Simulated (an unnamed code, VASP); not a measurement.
# One calculation of SnO2, two programs

File INCAR:

```
SYSTEM = SnO2
  PREC = Accurate
  ENCUT = 520
  EDIFF = 1E-6
  ISMEAR = 0
  SIGMA = 0.05
  LREAL = .False.
  LASPH = .True.
  NELM = 80
  ALGO = Normal
  ISIF = 2
  LWAVE = .False.
  LCHARG = .False.
  GGA = PE
  NBANDS = 35
```

KPOINTS

```
Automatic mesh
0
Gamma
  6 6 8
  0 0 0
```

POSCAR

```
SnO2
1.0
    4.8636585615     -0.0366023127      0.0605916755
   -0.0366023127      4.8601380867     -0.0008806703
    0.0406394543     -0.0005906745      3.1950529420
Sn O
2 4
Direct
    0.0057351570     -0.0072379075     -0.0185782310
    0.4993962583      0.5028178949      0.5040317494
    0.2976937016      0.3010083640      0.0075900362
    0.1956026841      0.8152357651      0.5254511544
    0.7001178168      0.6853023768     -0.0188685141
    0.8014543821      0.2028735066      0.5003738051
```

Input for the unnamed code:

```yaml
crystal:
  lattice:
    - [4.8636585615, -0.0366023127, 0.0605916755]
    - [-0.0366023127, 4.8601380867, -0.0008806703]
    - [0.0406394543, -0.0005906745, 3.195052942]
  atoms:
    - { symbol: Sn, position: [0.005735157, -0.0072379075, -0.018578231] }
    - { symbol: Sn, position: [0.4993962583, 0.5028178949, 0.5040317494] }
    - { symbol: O, position: [0.2976937016, 0.301008364, 0.0075900362] }
    - { symbol: O, position: [0.1956026841, 0.8152357651, 0.5254511544] }
    - { symbol: O, position: [0.7001178168, 0.6853023768, -0.0188685141] }
    - { symbol: O, position: [0.8014543821, 0.2028735066, 0.5003738051] }
basis:
  ecutwfc: 420
kpoints:
  mp_grid: { grid: [6, 6, 8] }
hamiltonian:
  xc: pbe
scf:
  occupations: { method: gaussian, width: 0.05 }
output:
  forces: true
  stress: true
  eigenvalues: true
```

Change from the starting cell: all atoms moved at random (sigma 0.03 Å a component), cell strained at random (sigma 0.01).

Alike in both runs: task single point; functional PBE; k mesh 6 × 6 × 8; occupations gaussian, width 0.05 eV; no spin polarisation.

|  | VASP | unnamed code |
| --- | --- | --- |
| version | VASP 6.6.1 | unnamed code |
| potentials or method | VASP PAW PBE potentials, release 64 (Sn_d, O) | scalar-relativistic, plane waves, PAW |
| plane-wave cutoff (eV) | 520 | 420 |
| valence electrons in the cell | 52 | 52 |

```tsv
	VASP	unnamed code	unnamed code less VASP
gap on the k mesh at the Fermi level (eV)	0.59	0.60	+0.013
least direct gap on the mesh (eV)	0.59	0.60	+0.013
pressure (GPa)	2.6	2.1	-0.55
traceless stress, the component that is largest in VASP (GPa)	-3.62	-3.61	+0.009
rms of the force components (eV/Å)	1.121	1.108	-0.0130
```

Atom by atom the forces differ by 0.018 eV/Å (rms over components).

Time and hardware:

- unnamed code: 33 s of wall time on 2 threads of an AMD EPYC (Zen 3), started by `dft run input.yaml --threads 2 --pin off --max-ram 5120MiB --backend cpu --events-out ev --progress --plain --runs-dir out`.

Each run was timed once on a shared host, so it is rough. A time includes anything else that the run computed. The unnamed code was a development build.
